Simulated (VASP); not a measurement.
# Sc2BSb3 (Cmc2_1) in VASP: a series of runs

Runs on Sc2BSb3. Level: PBE. Tasks: single point, relaxation of cell and atoms.

Program: VASP 6.6.1. These are calculated values, not measurements. Logs are shortened: lines on timing, memory, paths and dates and some standing lists are left out, and cuts for length are marked.

## Step 1: The cell of the first run

It takes space group Cmc2_1 (No. 36, orthorhombic). Conventional cell: a = 14.291 Å, b = 7.577 Å, c = 5.895 Å, α = 90.00°, β = 90.00°, γ = 90.00°. Within 4.0 Å of Sc (site symmetry 1) lie 5 Sb at 2.85 to 3.02 Å and 1 B at 3.57 Å and 4 Sc at 3.89 to 3.92 Å. Within 3.0 Å of B (site symmetry m) lie 4 Sb at 2.27 to 2.33 Å. Within 3.1 Å of Sb (site symmetry 1) lie 1 B at 2.33 Å and 4 Sc at 2.90 to 3.02 Å. Sb (site symmetry m) has 2 B at 2.27 to 2.30 Å and 2 Sc at 2.85 Å within 3.0 Å.

## Step 2: Single point, PBE

INCAR reads:

```
  PREC = Accurate
  ENCUT = 520
  EDIFF = 1E-7
  ISMEAR = 0
  SIGMA = 0.2
  LREAL = F
  LASPH = T
  NELM = 60
  ALGO = Normal
  ISIF = 2
  LWAVE = F
  LCHARG = F
  GGA = PE
  NBANDS = 52
```

KPOINTS reads:

```
regular mesh
0
Gamma
  3 3 3
```

POSCAR reads:

```
Sc2BSb3
1.0
    7.1454396488     -3.7885920547      0.0000000000
    7.1454396488      3.7885920547      0.0000000000
    0.0000000000      0.0000000000      5.8945533594
Sc B Sb
4 2 6
Direct
    0.8383265714      0.5029639148      0.4198791350
    0.5029639148      0.8383265714     -0.0801208650
    0.1616734286      0.4970360852     -0.0801208650
    0.4970360852      0.1616734286      0.4198791350
    0.1492723490      0.8507276510      0.5459640615
    0.8507276510      0.1492723490      1.0459640615
    0.1494041302      0.5771093366      0.4226950827
    0.4228906634      0.8505958698      0.4226950827
    0.8620222126      0.1379777874      0.4358875030
    0.5771093366      0.1494041302      0.9226950827
    0.8505958698      0.4228906634      0.9226950827
    0.1379777874      0.8620222126      0.9358875030
```

Potentials or basis: VASP PAW PBE potentials, release 64 (Sc_sv, B, Sb).

Launch:

```
> cat potpaw_PBE.64/Sc_sv/POTCAR potpaw_PBE.64/B/POTCAR potpaw_PBE.64/Sb/POTCAR > POTCAR
> mpirun -np 1 vasp_std > vasp.out
```

OUTCAR:

```text
PREC = Accurate
   ENCUT = 520
   EDIFF = 1E-7
   ISMEAR = 0
   LREAL = F
   LASPH = T
   NELM = 60
   ISIF = 2
   GGA = PE

 ion  position               nearest neighbor table
   1  0.838  0.503  0.420-   9 2.85   7 2.90   8 2.93  11 2.99  11 3.02
   2  0.503  0.838  0.920-  12 2.85  10 2.90  11 2.93   8 2.99   8 3.02
   3  0.162  0.497  0.920-  12 2.85  11 2.90  10 2.93   7 2.99   7 3.02
   4  0.497  0.162  0.420-   9 2.85   8 2.90   7 2.93  10 2.99  10 3.02
   5  0.149  0.851  0.546-   9 2.27  12 2.30   7 2.33   8 2.33
   6  0.851  0.149  0.046-  12 2.27   9 2.30  11 2.33  10 2.33
   7  0.149  0.577  0.423-   5 2.33   1 2.90   4 2.93   3 2.99   3 3.02  12 3.65   9 3.76  12 3.77

   8  0.423  0.851  0.423-   5 2.33   4 2.90   1 2.93   2 2.99   2 3.02  12 3.65   9 3.76  12 3.77

   9  0.862  0.138  0.436-   5 2.27   6 2.30   1 2.85   4 2.85  12 3.61  12 3.61  10 3.65  11 3.65
                             8 3.76   7 3.76  10 3.77  11 3.77
  10  0.577  0.149  0.923-   6 2.33   2 2.90   3 2.93   4 2.99   4 3.02   9 3.65  12 3.76   9 3.77

  11  0.851  0.423  0.923-   6 2.33   3 2.90   2 2.93   1 2.99   1 3.02   9 3.65  12 3.76   9 3.77

  12  0.138  0.862  0.936-   6 2.27   5 2.30   2 2.85   3 2.85   9 3.61   9 3.61   7 3.65   8 3.65
                            11 3.76  10 3.76   7 3.77   8 3.77

  LATTYP: Found a base centered orthorhombic cell.
 ALAT       =     7.5771841094
 B/A-ratio  =     1.8860409212
 C/A-ratio  =     0.7779345565

  Lattice vectors:

 A1 = (  -7.1454396488,  -3.7885920547,   0.0000000000)
 A2 = (   7.1454396488,  -3.7885920547,   0.0000000000)
 A3 = (   0.0000000000,   0.0000000000,   5.8945533594)

Analysis of symmetry for initial positions (statically):
=====================================================================
 Subroutine PRICEL returns:
 Original cell was already a primitive cell.

 Routine SETGRP: Setting up the symmetry group for a
 base centered orthorhombic supercell.

 Subroutine GETGRP returns: Found  4 space group operations
 (whereof  2 operations were pure point group operations)
 out of a pool of  8 trial point group operations.

The static configuration has the point symmetry C_1h.
 The point group associated with its full space group is C_2v.

Analysis of symmetry for dynamics (positions and initial velocities):
=====================================================================
 Subroutine PRICEL returns:
 Original cell was already a primitive cell.

 Routine SETGRP: Setting up the symmetry group for a
 base centered orthorhombic supercell.

 Subroutine GETGRP returns: Found  4 space group operations
 (whereof  2 operations were pure point group operations)
 out of a pool of  8 trial point group operations.

The dynamic configuration has the point symmetry C_1h.
 The point group associated with its full space group is C_2v.

 Subroutine INISYM returns: Found  4 space group operations
 (whereof  2 operations are pure point group operations),
 and found     1 'primitive' translations

----------------------------------------------------------------------------------------

                                     Primitive cell

  volume of cell :     319.1447

  direct lattice vectors                    reciprocal lattice vectors
     7.145439649 -3.788592055  0.000000000     0.069974701 -0.131975149  0.000000000
     7.145439649  3.788592055  0.000000000     0.069974701  0.131975149  0.000000000
     0.000000000  0.000000000  5.894553359     0.000000000  0.000000000  0.169648138

  length of vectors
     8.087690494  8.087690494  5.894553359     0.149378374  0.149378374  0.169648138

  position of ions in fractional coordinates (direct lattice)
     0.838326571  0.502963915  0.419879135
     0.502963915  0.838326571  0.919879135
     0.161673429  0.497036085  0.919879135
     0.497036085  0.161673429  0.419879135
     0.149272349  0.850727651  0.545964062
     0.850727651  0.149272349  0.045964062
     0.149404130  0.577109337  0.422695083
     0.422890663  0.850595870  0.422695083
     0.862022213  0.137977787  0.435887503
     0.577109337  0.149404130  0.922695083
     0.850595870  0.422890663  0.922695083
     0.137977787  0.862022213  0.935887503

  ion indices of the primitive-cell ions
   primitive index   ion index
                 1           1
                 2           2
                 3           3
                 4           4
                 5           5
                 6           6
                 7           7
                 8           8
                 9           9
                10          10
                11          11
                12          12

----------------------------------------------------------------------------------------

 KPOINTS: regular mesh

Automatic generation of k-mesh.
 Grid dimensions read from file:
 generate k-points for:    3    3    3

 Generating k-lattice:

  Cartesian coordinates                     Fractional coordinates (reciprocal lattice)
     0.023324900 -0.043991716  0.000000000     0.333333333  0.000000000  0.000000000
     0.023324900  0.043991716  0.000000000     0.000000000  0.333333333  0.000000000
     0.000000000  0.000000000  0.056549379     0.000000000  0.000000000  0.333333333

  Length of vectors
     0.049792791  0.049792791  0.056549379

  Shift w.r.t. Gamma in fractional coordinates (k-lattice)
     0.000000000  0.000000000  0.000000000

 Subroutine IBZKPT returns following result:
 ===========================================

 Found      8 irreducible k-points:

 Following reciprocal coordinates:
            Coordinates               Weight
  0.000000  0.000000  0.000000      1.000000
  0.333333  0.000000  0.000000      4.000000
  0.333333  0.333333  0.000000      2.000000
 -0.333333  0.333333  0.000000      2.000000
  0.000000  0.000000  0.333333      2.000000
  0.333333  0.000000  0.333333      8.000000
  0.333333  0.333333  0.333333      4.000000
 -0.333333  0.333333  0.333333      4.000000
   k-points           NKPTS =      8   k-points in BZ     NKDIM =      8   number of bands    NBANDS=     52
   number of dos      NEDOS =    301   number of ions     NIONS =     12
   total plane-waves  NPLWV = 172800
   dimension x,y,z NGX =    60 NGY =   60 NGZ =   48
   dimension x,y,z NGXF=   120 NGYF=  120 NGZF=   96
   ions per type =               4   2   6
   NGX,Y,Z   is equivalent  to a cutoff of  12.33, 12.33, 13.54 a.u.
   NGXF,Y,Z  is equivalent  to a cutoff of  24.67, 24.67, 27.08 a.u.
 SYSTEM =  unknown system
   PREC   = accura    normal or accurate (medium, high low for compatibility)
   ISTART =      0    job   : 0-new  1-cont  2-samecut
   ICHARG =      2    charge: 1-file 2-atom 10-const
   ISPIN  =      1    spin polarized calculation?
   LNONCOLLINEAR =      F non collinear calculations
   LSORBIT =      F    spin-orbit coupling
   LASPH  =      T    aspherical Exc in radial PAW
   ENCUT  =  520.0 eV  38.22 Ry    6.18 a.u.  15.04 15.04 10.96*2*pi/ulx,y,z
   NELM   =     60;   NELMIN=  2; NELMDL= -5     # of ELM steps
   EDIFF  = 0.1E-06   stopping-criterion for ELM
   LREAL  =      F    real-space projection
   EDIFFG = 0.1E-05   stopping-criterion for IOM
   NSW    =      0    number of steps for IOM
   IBRION =     -1    ionic relax: 0-MD 1-quasi-New 2-CG
   NFREE  =      0    steps in history (QN), initial steepest desc. (CG)
   ISIF   =      2    stress and relaxation
   ISYM   =      2    0-nonsym 1-usesym 2-fastsym
   POTIM  = 0.5000    time-step for ionic-motion
   TEBEG  =    0.0;   TEEND  =   0.0 temperature during run
   PSTRESS=    0.0 pullay stress
   NELECT =      80.0000    total number of electrons
   NUPDOWN=      -1.0000    fix difference up-down
   EMIN   =  10.00;   EMAX   =-10.00  energy-range for DOS
   EFERMI =   0.00;   METHOD = LEGACY
   ISMEAR =     0;   SIGMA  =   0.20  broadening in eV -4-tet -1-fermi 0-gaus
   EFERMI_NEDOS =   21; number of points for ismear=-14 and -15
   IALGO  =     38    algorithm
   IMIX   =      4    mixing-type and parameters
     AMIX     =   0.40;   BMIX     =  1.00
     AMIX_MAG =   1.60;   BMIX_MAG =  1.00
  volume/ion in A,a.u.               =      26.60       179.47
  Fermi-wavevector in a.u.,A,eV,Ry     =   1.032228  1.950628 14.496932  1.065494
  Thomas-Fermi vector in A             =   2.166415
   LORBIT       =      0    0 simple, 1 ext, 2 COOP (PROOUT), +10 PAW based schemes
   GGA     = PE    functional components
   LHFCALC =     F    Hartree Fock is set to
   AEXX    =    0.0000 exact exchange contribution
   IVDW    =     0    specifies the selected vdW correction
   LEPSILON=     F    determine dielectric tensor
   LRPA    =     F    only Hartree local field effects (RPA)
 non-spin polarized calculation
 Gauss-broadening in eV      SIGMA  =   0.20
  energy-cutoff  :      520.00
  volume of cell :      319.14
 maximum number of plane-waves:      8616
   NGX = 31   NGY = 31   NGZ = 21

 number of electron      80.0000008 magnetization

 Free energy of the ion-electron system (eV)
  ---------------------------------------------------
  ext. energy  EPLUGINS =         0.00000000
  ---------------------------------------------------
  free energy    TOTEN  =       -65.17431915 eV

  energy without entropy =      -65.11841808  energy(sigma->0) =      -65.14636861

 E-fermi :   4.9518     XC(G=0):  -9.2385

 val. band max:        4.8389701449   @ k =   0.3333   0.0000   0.0000
 cond. band min:       5.0003838168   @ k =   0.0000   0.0000   0.0000
 fundamental gap:      0.1614136718
 Fermi energy:         4.9517782214

 k-point     1 :       0.0000    0.0000    0.0000
  band No.  band energies     occupation
      1     -45.0627      2.00000
      2     -45.0604      2.00000
      3     -45.0602      2.00000
      4     -45.0588      2.00000
      5     -23.7612      2.00000
      6     -23.7588      2.00000
[... 44 lines left out ...]
     51       7.0111      0.00000
     52       7.0990      0.00000

 k-point     2 :       0.3333    0.0000    0.0000
  band No.  band energies     occupation
      1     -45.0623      2.00000
      2     -45.0614      2.00000
      3     -45.0594      2.00000
      4     -45.0589      2.00000
      5     -23.7608      2.00000
      6     -23.7596      2.00000
[... 44 lines left out ...]
     51       6.9573      0.00000
     52       7.1711      0.00000

 k-point     3 :       0.3333    0.3333    0.0000
  band No.  band energies     occupation
      1     -45.0626      2.00000
      2     -45.0604      2.00000
      3     -45.0603      2.00000
      4     -45.0587      2.00000
      5     -23.7612      2.00000
      6     -23.7588      2.00000
[... 44 lines left out ...]
     51       6.9152      0.00000
     52       7.2851      0.00000

 k-point     4 :      -0.3333    0.3333    0.0000
  band No.  band energies     occupation
      1     -45.0623      2.00000
      2     -45.0614      2.00000
      3     -45.0595      2.00000
      4     -45.0589      2.00000
      5     -23.7608      2.00000
      6     -23.7595      2.00000
[... 44 lines left out ...]
     51       6.8276      0.00000
     52       7.3921      0.00000

 k-point     5 :       0.0000    0.0000    0.3333
  band No.  band energies     occupation
      1     -45.0617      2.00000
      2     -45.0604      2.00000
      3     -45.0603      2.00000
      4     -45.0598      2.00000
      5     -23.7611      2.00000
      6     -23.7578      2.00000
[... 44 lines left out ...]
     51       6.9750      0.00000
     52       7.1152      0.00000

 k-point     6 :       0.3333    0.0000    0.3333
  band No.  band energies     occupation
      1     -45.0615      2.00000
      2     -45.0609      2.00000
      3     -45.0599      2.00000
      4     -45.0598      2.00000
      5     -23.7597      2.00000
      6     -23.7563      2.00000
[... 44 lines left out ...]
     51       6.9065      0.00000
     52       7.0203      0.00000

 k-point     7 :       0.3333    0.3333    0.3333
  band No.  band energies     occupation
      1     -45.0617      2.00000
      2     -45.0604      2.00000
      3     -45.0603      2.00000
      4     -45.0597      2.00000
      5     -23.7612      2.00000
      6     -23.7578      2.00000
[... 44 lines left out ...]
     51       6.8869      0.00000
     52       7.0444      0.00000

 k-point     8 :      -0.3333    0.3333    0.3333
  band No.  band energies     occupation
      1     -45.0614      2.00000
      2     -45.0610      2.00000
      3     -45.0600      2.00000
      4     -45.0597      2.00000
      5     -23.7597      2.00000
      6     -23.7563      2.00000
[... 44 lines left out ...]
     51       6.8595      0.00000
     52       7.0877      0.00000

------------------------ aborting loop because EDIFF is reached ----------------------------------------

  FORCE on cell =-STRESS in cart. coord.  units (eV):
  Direction    XX          YY          ZZ          XY          YZ          ZX
  --------------------------------------------------------------------------------------
  -------------------------------------------------------------------------------------
  Total        0.7074464     -0.0137852      0.3695982      0.0000000      0.0000000      0.0000000
  in kB        3.5515376     -0.0692048      1.8554648      0.0000000      0.0000000      0.0000000
  external PRESSURE =       1.7792659 kB  Pullay stress =       0.0000000 kB

 VOLUME and BASIS-vectors are now :
 -----------------------------------------------------------------------------
  energy-cutoff  :      520.00
  volume of cell :      319.14
      direct lattice vectors                 reciprocal lattice vectors
     7.145439649 -3.788592055  0.000000000     0.069974701 -0.131975149  0.000000000
     7.145439649  3.788592055  0.000000000     0.069974701  0.131975149  0.000000000
     0.000000000  0.000000000  5.894553359     0.000000000  0.000000000  0.169648138

 POSITION                                       TOTAL-FORCE (eV/Angst)
 -----------------------------------------------------------------------------------
      9.58411     -1.27055      2.47500         0.026191      0.018965      0.010651
      9.58411      1.27055      5.42228         0.026191     -0.018965      0.010651
      4.70677      1.27055      5.42228        -0.026191     -0.018965      0.010651
      4.70677     -1.27055      2.47500        -0.026191      0.018965      0.010651
      7.14544      2.65753      3.21821         0.000000     -0.050292     -0.001355
      7.14544     -2.65753      0.27094         0.000000      0.050292     -0.001355
      5.19126      1.62040      2.49160        -0.002367     -0.008809     -0.017123
      9.09962      1.62040      2.49160         0.002367     -0.008809     -0.017123
      7.14544     -2.74311      2.56936         0.000000      0.027009      0.014299
      5.19126     -1.62040      5.43888        -0.002367      0.008809     -0.017123
      9.09962     -1.62040      5.43888         0.002367      0.008809     -0.017123
      7.14544      2.74311      5.51664         0.000000     -0.027009      0.014299
 -----------------------------------------------------------------------------------
    total drift:                               -0.000000      0.000000      0.000712

  FREE ENERGIE OF THE ION-ELECTRON SYSTEM (eV)
  ---------------------------------------------------
  free  energy   TOTEN  =       -65.1743191474 eV

  energy  without entropy=      -65.1184180764  energy(sigma->0) =      -65.14636861
```

Run time: 2 min. Hardware: 1 thread of Intel Xeon 6975P-C (Granite Rapids), shared host; peak memory 0.49 GiB.

Results:

```yaml
Free_energy: -65.1743 eV
Pressure: 0.2 GPa
Largest_force: 0.050 eV/Å
Band_gap_on_the_k_mesh: 0.03 eV (least direct gap 0.08 eV)
```

Forces in eV/Å, atoms in the order of the input:
```
Sc   0.026  0.019  0.011
Sc   0.026 -0.019  0.011
Sc  -0.026 -0.019  0.011
Sc  -0.026  0.019  0.011
B    0.000 -0.050 -0.001
B    0.000  0.050 -0.001
Sb  -0.002 -0.009 -0.017
Sb   0.002 -0.009 -0.017
Sb   0.000  0.027  0.014
Sb  -0.002  0.009 -0.017
Sb   0.002  0.009 -0.017
Sb   0.000 -0.027  0.014
```

Caveat: the smearing spreads over this small gap; semilocal functionals underestimate gaps, and a narrow one can read as zero; spin-orbit coupling is left out, which moves the levels of the heavy elements. A k mesh can miss the band edges.

(Continued in part 2 of 2.)

The gap in the log of VASP goes by the Fermi energy; the results here count the filled bands.